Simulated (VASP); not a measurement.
# Zn4HO4 in VASP: single point with LDA

Aim: the single point of Zn4HO4 with LDA.

Everything below comes from runs of VASP 6.6.1. Logs are shortened: lines on timing, memory, paths and dates and some standing lists are left out, and cuts for length are marked.

### Step 1. The cell of the first run

The cell holds a slab with vacuum, 9 atoms: a = 3.187 Å, b = 3.187 Å, c = 23.687 Å, α = 90.00°, β = 90.00°, γ = 120.00°.

### Step 2. Single point, LDA, collinear spin

INCAR reads:

```
SYSTEM = Zn4HO4
PREC = Accurate ; ENCUT = 520
EDIFF = 1E-6 ; ISMEAR = 0
SIGMA = 0.05 ; LREAL = .False.
LASPH = .True. ; NELM = 200
ALGO = Normal ; ISIF = 2
LWAVE = .False. ; LCHARG = .False.
ISPIN = 2 ; MAGMOM = 0 0 0 0 0 0 0 0 1
LORBIT = 11 ; LDIPOL = .True.
IDIPOL = 3 ; DIPOL = 0.5 0.5 0.371
GGA = CA ; NBANDS = 50
GGA_COMPAT = .False. ; NELMDL = -8
```

KPOINTS reads:

```
regular mesh
0
Gamma
  9 9 1
  0 0 0
```

POSCAR reads:

```
Zn4HO4
1.0
    3.1873336251      0.0000000000      0.0000000000
   -1.5936668126      2.7603118897      0.0000000000
    0.0000000000      0.0000000000     23.6871766474
O Zn H
4 4 1
Direct
    0.3333333333      0.6666666666      0.1688677405
    0.6666666667      0.3333333333      0.2776361956
    0.3333333333      0.6666666666      0.3900077075
    0.6666666667      0.3333333333      0.4989401734
    0.6666666667      0.3333333333      0.1953153449
    0.3333333333      0.6666666666      0.3040838000
    0.6666666667      0.3333333333      0.4102106352
    0.3333333333      0.6666666666      0.5145052460
    0.6666666667      0.8333333333      0.5766266536
```

Potentials or basis: VASP PAW LDA potentials, release 64 (O, Zn, H).

Launch:

```bash
$ cat potpaw_LDA.64/O/POTCAR potpaw_LDA.64/Zn/POTCAR potpaw_LDA.64/H/POTCAR > POTCAR
$ mpirun -np 1 vasp_std > vasp.out
```

OUTCAR:

```text
SYSTEM = Zn4HO4
   PREC = Accurate
   ENCUT = 520
   EDIFF = 1E-6
   ISMEAR = 0
   LREAL = .False.
   LASPH = .True.
   NELM = 200
   ISIF = 2
   ISPIN = 2
   LORBIT = 11
   GGA = CA
   NELMDL = -8

 ion  position               nearest neighbor table
   1  0.333  0.667  0.169-   5 1.94   5 1.94   5 1.94
   2  0.667  0.333  0.278-   6 1.94   6 1.94   6 1.94   5 1.95
   3  0.333  0.667  0.390-   7 1.90   7 1.90   7 1.90   6 2.04
   4  0.667  0.333  0.499-   8 1.88   8 1.88   8 1.88   7 2.10
   5  0.667  0.333  0.195-   1 1.94   1 1.94   1 1.94   2 1.95
   6  0.333  0.667  0.304-   2 1.94   2 1.94   2 1.94   3 2.04
   7  0.667  0.333  0.410-   3 1.90   3 1.90   3 1.90   4 2.10
   8  0.333  0.667  0.515-   9 1.74   4 1.88   4 1.88   4 1.88
   9  0.667  0.833  0.577-   8 1.74

  LATTYP: Found a hexagonal cell.
 ALAT       =     3.1873336251
 C/A-ratio  =     7.4316590083

  Lattice vectors:

 A1 = (   3.1873336251,   0.0000000000,   0.0000000000)
 A2 = (  -1.5936668126,   2.7603118897,   0.0000000000)
 A3 = (   0.0000000000,   0.0000000000,  23.6871766474)

Analysis of symmetry for initial positions (statically):
=====================================================================
 Subroutine PRICEL returns:
 Original cell was already a primitive cell.

 Routine SETGRP: Setting up the symmetry group for a
 hexagonal supercell.

 Subroutine GETGRP returns: Found  2 space group operations
 (whereof  2 operations were pure point group operations)
 out of a pool of 24 trial point group operations.

The static configuration has the point symmetry C_1h.

Analysis of symmetry for dynamics (positions and initial velocities):
=====================================================================
 Subroutine PRICEL returns:
 Original cell was already a primitive cell.

 Routine SETGRP: Setting up the symmetry group for a
 hexagonal supercell.

 Subroutine GETGRP returns: Found  2 space group operations
 (whereof  2 operations were pure point group operations)
 out of a pool of 24 trial point group operations.

The dynamic configuration has the point symmetry C_1h.

Analysis of structural, dynamic, and magnetic symmetry:
=====================================================================
 Subroutine PRICEL returns:
 Original cell was already a primitive cell.

 Routine SETGRP: Setting up the symmetry group for a
 hexagonal supercell.

 Subroutine GETGRP returns: Found  2 space group operations
 (whereof  2 operations were pure point group operations)
 out of a pool of 24 trial point group operations.

The overall configuration has the point symmetry C_1h.

 Subroutine INISYM returns: Found  2 space group operations
 (whereof  2 operations are pure point group operations),
 and found     1 'primitive' translations

----------------------------------------------------------------------------------------

                                     Primitive cell

  volume of cell :     208.4006

  direct lattice vectors                    reciprocal lattice vectors
     3.187333625  0.000000000  0.000000000     0.313741866  0.181138951  0.000000000
    -1.593666813  2.760311890  0.000000000     0.000000000  0.362277902  0.000000000
     0.000000000  0.000000000 23.687176647     0.000000000  0.000000000  0.042216935

  length of vectors
     3.187333625  3.187333625 23.687176647     0.362277902  0.362277902  0.042216935

  position of ions in fractional coordinates (direct lattice)
     0.333333333  0.666666667  0.168867740
     0.666666667  0.333333333  0.277636196
     0.333333333  0.666666667  0.390007707
     0.666666667  0.333333333  0.498940173
     0.666666667  0.333333333  0.195315345
     0.333333333  0.666666667  0.304083800
     0.666666667  0.333333333  0.410210635
     0.333333333  0.666666667  0.514505246
     0.666666667  0.833333333  0.576626654

  ion indices of the primitive-cell ions
   primitive index   ion index
                 1           1
                 2           2
                 3           3
                 4           4
[... 61 lines left out ...]
   dimension x,y,z NGX =    24 NGY =   24 NGZ =  180
   dimension x,y,z NGXF=    48 NGYF=   48 NGZF=  360
   ions per type =               4   4   1
   NGX,Y,Z   is equivalent  to a cutoff of  12.52, 12.52, 12.63 a.u.
   NGXF,Y,Z  is equivalent  to a cutoff of  25.04, 25.04, 25.27 a.u.
 SYSTEM =  Zn4HO4
   PREC   = accura    normal or accurate (medium, high low for compatibility)
   ISTART =      0    job   : 0-new  1-cont  2-samecut
   ICHARG =      2    charge: 1-file 2-atom 10-const
   ISPIN  =      2    spin polarized calculation?
   LNONCOLLINEAR =      F non collinear calculations
   LSORBIT =      F    spin-orbit coupling
   LASPH  =      T    aspherical Exc in radial PAW
   ENCUT  =  520.0 eV  38.22 Ry    6.18 a.u.   5.93  5.93 44.04*2*pi/ulx,y,z
   NELM   =    200;   NELMIN=  2; NELMDL= -8     # of ELM steps
   EDIFF  = 0.1E-05   stopping-criterion for ELM
   LREAL  =      F    real-space projection
[... 7 lines left out ...]
   TEBEG  =    0.0;   TEEND  =   0.0 temperature during run
   PSTRESS=    0.0 pullay stress
   NELECT =      73.0000    total number of electrons
   NUPDOWN=      -1.0000    fix difference up-down
   EMIN   =  10.00;   EMAX   =-10.00  energy-range for DOS
   EFERMI =   0.00;   METHOD = LEGACY
   ISMEAR =     0;   SIGMA  =   0.05  broadening in eV -4-tet -1-fermi 0-gaus
   EFERMI_NEDOS =   21; number of points for ismear=-14 and -15
   IALGO  =     38    algorithm
   IMIX   =      4    mixing-type and parameters
     AMIX     =   0.40;   BMIX     =  1.00
     AMIX_MAG =   1.60;   BMIX_MAG =  1.00
  volume/ion in A,a.u.               =      23.16       156.26
  Fermi-wavevector in a.u.,A,eV,Ry     =   1.154027  2.180796 18.119957  1.331779
  Thomas-Fermi vector in A             =   2.290667
   LORBIT       =     11    0 simple, 1 ext, 2 COOP (PROOUT), +10 PAW based schemes
   GGA     = CA    functional components
   LHFCALC =     F    Hartree Fock is set to
   AEXX    =    0.0000 exact exchange contribution
   IVDW    =     0    specifies the selected vdW correction
   LEPSILON=     F    determine dielectric tensor
   LRPA    =     F    only Hartree local field effects (RPA)
 spin polarized calculation
 Gauss-broadening in eV      SIGMA  =   0.05
  energy-cutoff  :      520.00
  volume of cell :      208.40
 maximum number of plane-waves:      5658
   NGX = 11   NGY = 11   NGZ = 89

 dipolmoment           0.000000      0.000000      0.010933 electrons x Angstroem

 number of electron      72.9999968 magnetization       0.6325459

 dipolmoment           0.000000      0.000000     -0.106382 electrons x Angstroem

 Free energy of the ion-electron system (eV)
  ---------------------------------------------------
  ext. energy  EPLUGINS =         0.00000000
  ---------------------------------------------------
  free energy    TOTEN  =       -42.15578500 eV

  energy without entropy =      -42.15057552  energy(sigma->0) =      -42.15318026

 E-fermi :  -3.2698     XC(G=0):  -5.9139

 val. band max:       -3.2953667528   @ k =  -0.1111   0.3333   0.0000
 cond. band min:      -3.2366910110   @ k =  -0.1111   0.2222   0.0000
 fundamental gap:      0.0586757418
 Fermi energy:        -3.2697982745

 spin component 1

 k-point     1 :       0.0000    0.0000    0.0000
  band No.  band energies     occupation
      1     -22.5432      1.00000
      2     -22.1244      1.00000
      3     -21.4472      1.00000
      4     -19.6615      1.00000
      5     -10.7777      1.00000
      6     -10.7439      1.00000
[... 1213 lines left out ...]
     47       5.8012      0.00000
     48       6.7482      0.00000

 [... further k-points ...]

 spin component 2

 k-point     1 :       0.0000    0.0000    0.0000
  band No.  band energies     occupation
      1     -22.4985      1.00000
      2     -22.0289      1.00000
      3     -21.4465      1.00000
      4     -19.6647      1.00000
      5     -10.7058      1.00000
      6     -10.6761      1.00000
[... 1213 lines left out ...]
     47       5.8206      0.00000
     48       6.7656      0.00000

 [... further k-points ...]

 [bands above 48 left out]

------------------------ aborting loop because EDIFF is reached ----------------------------------------

 vacuum level on the upper side and lower side of the slab       (xc-potential included)        -1.077         1.006

  FORCE on cell =-STRESS in cart. coord.  units (eV):
  Direction    XX          YY          ZZ          XY          YZ          ZX
  --------------------------------------------------------------------------------------
  -------------------------------------------------------------------------------------
  Total        0.7006939      1.6873137     -0.3624397     -0.8544378     -0.1838360     -0.3184133
  in kB        5.3869125     12.9720146     -2.7864254     -6.5688911     -1.4133255     -2.4479513
  external PRESSURE =       5.1908339 kB  Pullay stress =       0.0000000 kB

 VOLUME and BASIS-vectors are now :
 -----------------------------------------------------------------------------
  energy-cutoff  :      520.00
  volume of cell :      208.40
      direct lattice vectors                 reciprocal lattice vectors
     3.187333625  0.000000000  0.000000000     0.313741866  0.181138951  0.000000000
    -1.593666813  2.760311890  0.000000000     0.000000000  0.362277902  0.000000000
     0.000000000  0.000000000 23.687176647     0.000000000  0.000000000  0.042216935

 POSITION                                       TOTAL-FORCE (eV/Angst)
 -----------------------------------------------------------------------------------
     -0.00000      1.84021      4.00000        -0.000233     -0.000135      1.380127
      1.59367      0.92010      6.57642         0.000105      0.000061      1.107709
     -0.00000      1.84021      9.23818        -0.000323     -0.000186     -0.473714
      1.59367      0.92010     11.81848         0.200618      0.115827     -1.830656
      1.59367      0.92010      4.62647         0.000246      0.000142     -1.916291
     -0.00000      1.84021      7.20289        -0.000053     -0.000031     -0.454018
      1.59367      0.92010      9.71673         0.002491      0.001438      0.647672
     -0.00000      1.84021     12.18718        -0.040352     -0.023297      1.520968
      0.79683      2.30026     13.65866        -0.162498     -0.093818      0.018203
 -----------------------------------------------------------------------------------
    total drift:                                0.000011      0.000005     -0.001287

  FREE ENERGIE OF THE ION-ELECTRON SYSTEM (eV)
  ---------------------------------------------------
  free  energy   TOTEN  =       -42.1557849970 eV

  energy  without entropy=      -42.1505755213  energy(sigma->0) =      -42.15318026

 vacuum level on the upper side and lower side of the slab         3.054         5.241

 total charge

# of ion       s       p       d       tot
------------------------------------------
    1        1.556   3.341   0.000   4.896
    2        1.542   3.453   0.000   4.995
    3        1.539   3.473   0.000   5.012
    4        1.550   3.466   0.000   5.016
    5        0.493   0.537   9.858  10.888
    6        0.480   0.522   9.908  10.910
    7        0.495   0.556   9.922  10.973
    8        0.536   0.586   9.889  11.011
    9        0.429   0.006   0.000   0.434
--------------------------------------------------
tot          8.618  15.941  39.576  64.136

 magnetization (x)

# of ion       s       p       d       tot
------------------------------------------
    1       -0.000  -0.002   0.000  -0.002
    2        0.000  -0.000   0.000  -0.000
    3       -0.000   0.002   0.000   0.002
    4        0.002   0.087   0.000   0.089
    5        0.000  -0.000  -0.001  -0.001
    6        0.000   0.000   0.000   0.000
    7       -0.000   0.002   0.004   0.006
    8       -0.001   0.036   0.048   0.084
    9        0.194   0.000   0.000   0.194
--------------------------------------------------
tot          0.195   0.125   0.051   0.372
```

Wall time 35 min (1 thread of Oxide Virtual Turin-like, shared host); peak memory 0.47 GiB.

What came out:

- Free energy: -42.1558 eV
- Largest force: 1.916 eV/Å
- Net moment: 0.63 μB per cell
- Site moments: O -0.00, +0.00, +0.09 (each value once); Zn -0.00, +0.00, +0.01, +0.08; H +0.19 μB
- Valence electrons inside the program's atomic spheres: O 4.90, 5.00, 5.01, 5.02; Zn 10.89, 10.91, 10.97, 11.01; H 0.43

Forces on the atoms (eV/Å):
```
O    0.000  0.000  1.380
O    0.000  0.000  1.108
O    0.000  0.000 -0.474
O    0.201  0.116 -1.831
Zn   0.000  0.000 -1.916
Zn   0.000  0.000 -0.454
Zn   0.002  0.001  0.648
Zn  -0.040 -0.023  1.521
H   -0.162 -0.094  0.018
```

Caveat: a moment this small can come from the mesh or the smearing.
